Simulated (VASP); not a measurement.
Set up this calculation in VASP 6.6.1, as the native input.

```
Task                   : relaxation of cell and atoms
Functional             : BLYP
Potentials or basis    : VASP PAW PBE potentials, release 64 (Sb, Ni)
Cutoff                 : 600 eV
k mesh                 : 6 × 6 × 4
Occupations            : fermi-dirac, width 0.05 eV
Spin                   : collinear spin, ferromagnetic start
Starting moments       : [0.0, 0.0, 1.0, 1.0] μB
Dipole correction      : no
Further INCAR settings : ALGO = Normal; EDIFF = 1e-06; IBRION = 2; EDIFFG = -0.01; NSW = 60; ISIF = 3
```

The structure of NiSb lies in POSCAR:

```
NiSb
1.0
    3.9280000000      0.0000000000      0.0000000000
   -1.9640000000      3.4017477861      0.0000000000
    0.0000000000      0.0000000000      5.1200000000
Sb Ni
2 2
Direct
    0.6666666667      0.3333333333      0.7500000000
    0.3333333333      0.6666666667      0.2500000000
    0.0000000000      0.0000000000      0.5000000000
    0.0000000000      0.0000000000      0.0000000000
```

The input as run:

INCAR

```
  PREC = Accurate
  ENCUT = 600
  EDIFF = 1E-6
  ISMEAR = -1
  SIGMA = 0.05
  LREAL = False
  LASPH = True
  NELM = 150
  ALGO = Normal
  ISIF = 3
  LWAVE = False
  LCHARG = False
  ISPIN = 2
  MAGMOM = 0 0 1 1
  LORBIT = 11
  LMAXMIX = 4
  GGA = B5
  ALDAX = 1.0
  AGGAX = 1.0
  AGGAC = 1.0
  ALDAC = 0.0
  IBRION = 2
  NSW = 60
  EDIFFG = -0.01
```

KPOINTS

```
regular mesh
0
Gamma
  6 6 4
```

Potentials or basis: VASP PAW PBE potentials, release 64 (Sb, Ni).

Launch:

```sh
$ cat potpaw_PBE.64/Sb/POTCAR potpaw_PBE.64/Ni/POTCAR > POTCAR
$ mpirun -np 1 vasp_std > vasp.out
```

Results of the run:

* Relaxed volume: 19.00 Å³/atom
* Relaxed cell: a = 4.044 Å, b = 4.044 Å, c = 5.365 Å, α = 90.00°, β = 90.00°, γ = 120.00°
* Space group after relaxing (to 0.1 Å): P6_3/mmc (No. 194)
* Energy gained by relaxing: 64.4 meV/atom
* Ionic steps: 8
* Pressure after relaxing: 0.0 GPa
* Band gap on the k mesh: zero (filled and empty bands overlap)
* Net moment: 0.00 μB per cell
* Valence electrons inside the program's atomic spheres: Sb 2.42; Ni 9.28

Caveat: the moments typed at the start vanished in this run; the PAW data sets were made with another functional, which shifts forces and pressure a little; spin-orbit coupling is left out, which moves the levels of the heavy elements.

Run time: 5.9 min on 1 thread of Intel(R) Xeon(R) Platinum 8559C (Emerald Rapids), on a shared host, peak memory 0.27 GiB.
